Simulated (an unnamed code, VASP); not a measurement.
AlGaN2 in VASP and in the unnamed code

```
CELL_PARAMETERS angstrom
2.75247 0.00000 0.00000
0.00000 2.75247 0.00000
0.00000 0.00000 3.89644
ATOMIC_POSITIONS crystal
Al 0.00000 0.00000 0.00000
N 0.00000 0.00000 0.50000
N 0.50000 0.50000 0.00000
Ga 0.50000 0.50000 0.50000
```

Change from the starting cell: hydrostatic strain -5.8%.

Alike in both runs: task single point; functional PBE; k mesh 8 × 8 × 6; occupations fermi-dirac, width 0.02 eV; no spin polarisation.

```csv
,VASP,unnamed code
version,VASP 6.6.1,unnamed code
potentials or method,"VASP PAW PBE potentials, release 64 (Al, N, Ga_d)","plane waves, PAW"
plane-wave cutoff (eV),520,420
valence electrons in the cell,26,26
```

```csv
,VASP,unnamed code,unnamed code less VASP
gap on the k mesh at the Fermi level (eV),2.43,2.45,+0.017
pressure (GPa),76.4,76.0,-0.39
```

Both programs put the cell under a high pressure, so it lies far from rest at this level.

Noted on VASP's run: the cell as given lies far from equilibrium.
